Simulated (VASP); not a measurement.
Crystal: PbI2.

```
Pb I
1.0
     4.64434    0.00000    0.00000
    -2.32217    4.02211    0.00000
     0.00000    0.00000    7.11384
Pb I
1 2
Direct
  0.00000 0.00000 0.00000
  0.66667 0.33333 0.73500
  0.33333 0.66667 0.26500
```

This cell differs from its parent crystal: volume scaled by 1.06.

Base run:

| Property | Result |
| --- | --- |
| Program | VASP 6.6.1 |
| Functional | PBE |
| Potentials or basis | VASP PAW PBE potentials, release 64 (Pb_d, I) |
| Cutoff | 500 eV |
| k mesh | 7 × 7 × 4 |
| Occupations | fermi-dirac, width 0.05 eV |
| Spin | no spin polarisation |

Its results: band gap on the k mesh 2.26 eV, direct; pressure 0.2 GPa; largest force 0.103 eV/Å.

**Question.** The run is repeated on the same cell with these changes: functional from PBE to PBEsol. What comes out?

**Answer.** Band gap on the k mesh 2.16 eV, direct; pressure -1.4 GPa; largest force 0.257 eV/Å.

PBEsol binds more tightly than PBE, so the same cell stands under less pressure.

Caveats: spin-orbit coupling is left out, which moves the levels of the heavy elements; this functional lacks dispersion, which binds the layers, so the pressure and a relaxed spacing across them are unreliable; the PAW data sets were made with another functional, which shifts forces and pressure a little (some runs).

A k mesh can miss the band edges.

Wall time of the runs with 3 atoms in the input: PBEsol single point, 53 s; PBE single point, 71 s. They ran on one MPI rank of Intel Xeon Platinum 8488C (Sapphire Rapids). Launch command: `mpirun -np 1 vasp_std > vasp.out`. This isn't a like-for-like benchmark. The hosts were shared with other jobs.
